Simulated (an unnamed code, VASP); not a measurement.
## HgPd in VASP and in the unnamed code

```
Hg Pd
1.0
     2.97971    0.00000    0.00000
     0.00000    2.97971    0.00000
     0.00000    0.00000    3.70194
Hg Pd
1 1
Direct
  0.00000 0.00000 0.00000
  0.50000 0.50000 0.50000
```

Alike in both runs: functional LDA; k mesh 14 × 14 × 12; occupations fermi-dirac, width 0.05 eV; no spin polarisation.

The unnamed code relaxed the structure, and its values are those at the end. VASP's run is a single point on that final structure, the one shown.

|  | VASP | unnamed code |
| --- | --- | --- |
| version | VASP 6.6.1 | unnamed code |
| potentials or method | VASP PAW LDA potentials, release 64 (Hg, Pd) | PAW with the unnamed code's default frozen-core files, scalar-relativistic |
| plane-wave cutoff (eV) | 520 | 420 |
| valence electrons in the cell | 22 | 38 |

|  | VASP | unnamed code | unnamed code less VASP |
| --- | --- | --- | --- |
| pressure (GPa) | 1.8 | 0.0 | -1.80 |

LDA's correlation is that of Perdew and Zunger in VASP and of Perdew and Wang (1992) in the unnamed code. VASP's potentials hold 22 valence electrons a cell and the unnamed code's 38, so a difference there can come from the potentials and not from the codes.

Neither program's run includes spin-orbit coupling.

Run times:

- unnamed code: 46 s of wall time on 1 thread of an Arm Neoverse V2, started by `dft run input.yaml --threads 1 --pin off --max-ram 2560MiB --backend cpu --events-out ev --progress --plain --runs-dir out`.

Each time is that of a single run on a host shared with other jobs, which can slow it. The unnamed code's time covers its whole relaxation, of 7 steps. The unnamed code was a development build.
